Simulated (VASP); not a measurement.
Here is a VASP 6.6.1 calculation.

Contents of POSCAR:

```
V2O5
1.0
    5.7212940000      0.0000000000      0.0000000000
    0.0000000000     10.7131040000      0.0000000000
    0.0000000000      0.0000000000      3.3250120000
V O
4 10
Direct
    0.7038020000      0.3716360000      0.0000000000
    0.2961980000      0.6283640000      0.0000000000
    0.2038020000      0.1283640000      0.0000000000
    0.7961980000      0.8716360000      0.0000000000
    0.8189920000      0.4022250000      0.5000000000
    0.1810080000      0.5977750000      0.5000000000
    0.3189920000      0.0977750000      0.5000000000
    0.6810080000      0.9022250000      0.5000000000
    0.0307090000      0.2518400000      0.0000000000
    0.9692910000      0.7481600000      0.0000000000
    0.5307090000      0.2481600000      0.0000000000
    0.4692910000      0.7518400000      0.0000000000
    0.5000000000      0.5000000000      0.0000000000
    0.0000000000      0.0000000000      0.0000000000
```

INCAR.step1

```
PREC     = Accurate       # precision mode
ENCUT    = 520            # plane-wave cutoff, eV
ISMEAR   = -1             # smearing method
SIGMA    = 0.02           # smearing width, eV
LREAL    = False          # projectors in reciprocal space
LASPH    = True           # aspherical terms in the spheres
NELM     = 100            # most SCF steps
NBANDS   = 69             # bands
GGA      = PE             # functional
ALGO     = Normal         # electronic algorithm
EDIFF    = 1E-4           # SCF threshold, eV
LWAVE    = True           # write WAVECAR
LCHARG   = False          # write CHGCAR
```

File INCAR.step2:

```
PREC     = Accurate       # precision mode
ENCUT    = 520            # plane-wave cutoff, eV
EDIFF    = 1E-8           # SCF threshold, eV
ISMEAR   = -1             # smearing method
SIGMA    = 0.02           # smearing width, eV
LREAL    = False          # projectors in reciprocal space
LASPH    = True           # aspherical terms in the spheres
NELM     = 100            # most SCF steps
ALGO     = Normal         # electronic algorithm
ISIF     = 2              # what is computed and relaxed
LWAVE    = False          # write WAVECAR
LCHARG   = False          # write CHGCAR
METAGGA  = R2SCAN         # meta-GGA
LMIXTAU  = True         
LEFG     = True         
NBANDS   = 69             # bands
ISTART   = 1
```

The input KPOINTS:

```
regular mesh
0
Gamma
  4 2 7
```

Potentials or basis: VASP PAW PBE potentials, release 64 (V_sv, O).

Command:

```bash
$ cat potpaw_PBE.64/V_sv/POTCAR potpaw_PBE.64/O/POTCAR > POTCAR
$ cp INCAR.step1 INCAR
$ mpirun -np 1 vasp_std > vasp.out
$ cp INCAR.step2 INCAR
$ mpirun -np 1 vasp_std > vasp.out
```

Predict the largest force.

1.196 eV/Å.

Estimate the band gap on the k mesh.

1.43 eV, indirect (least direct gap 1.77 eV).

Electric field gradients, principal values (V/Å²):
```tsv
atom	least	middle	greatest (by size)
1 V	-7.355	-53.385	60.739
2 V	-7.355	-53.385	60.739
3 V	-7.355	-53.385	60.739
4 V	-7.355	-53.385	60.739
5 O	-17.733	-24.753	42.485
6 O	-17.733	-24.753	42.485
7 O	-17.733	-24.753	42.485
8 O	-17.733	-24.753	42.485
9 O	1.156	19.723	-20.879
10 O	1.156	19.723	-20.879
11 O	1.156	19.723	-20.879
12 O	1.156	19.723	-20.879
13 O	-14.780	-33.636	48.416
14 O	-14.780	-33.636	48.416
```

Caveat: without QUAD_EFG the Cq values of the log hold for a quadrupole moment of 1 mb, not for the nuclei; the PAW data sets were made with another functional, which shifts forces and pressure a little. r2SCAN opens gaps a little over a GGA but as a rule still falls short of measured ones.

The VASP run behind this (14 atoms in its input) needed 26 min on one MPI rank of Intel Xeon Platinum 8259CL (Skylake/Cascade Lake). The host was shared, so the time is rough.
